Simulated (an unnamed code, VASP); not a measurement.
## Two plane-wave programs on BN

```
B N
1.0
     4.42268    0.00000   -0.15479
     0.00000    4.42268    0.00000
    -0.08922    0.00000    2.54919
B N
4 4
Direct
  0.17428 0.82572 0.50000
  0.32572 0.32572 0.00000
  0.67428 0.67428 0.00000
  0.82572 0.17428 0.50000
  0.81261 0.81261 0.50000
  0.31261 0.68739 0.00000
  0.68739 0.31261 0.00000
  0.18739 0.18739 0.50000
```

Change from the starting cell: engineering shear strain xz -0.0700, normal strain along z +0.0000.

Alike in both runs: task single point; functional PBE; k mesh 6 × 6 × 10; occupations gaussian, width 0.05 eV; no spin polarisation.

|  | VASP | unnamed code |
| --- | --- | --- |
| version | VASP 6.6.1 | unnamed code |
| potentials or method | VASP PAW PBE potentials, release 64 (B, N) | scalar-relativistic, plane waves, PAW |
| plane-wave cutoff (eV) | 600 | 520 |
| valence electrons in the cell | 32 | 32 |

```csv
,VASP,unnamed code,unnamed code less VASP
gap on the k mesh at the Fermi level (eV),4.70,4.72,+0.013
least direct gap on the mesh (eV),5.79,5.80,+0.013
pressure (GPa),1.3,1.2,-0.10
"traceless stress, the component that is largest in VASP (GPa)",24.21,24.11,-0.102
rms of the force components (eV/Å),0.212,0.205,-0.0069
```

Atom by atom the forces differ by 0.008 eV/Å (rms over components).

Cost of the runs:

- unnamed code: 11 s of wall time on 2 threads of an Arm Neoverse N1, started by `dft run input.yaml --threads 2 --pin off --max-ram 4096MiB --backend cpu --events-out ev --progress --plain --runs-dir out`.

Each time is that of a single run on a host shared with other jobs, which can slow it. A time includes anything else that the run computed. The unnamed code was a development build.
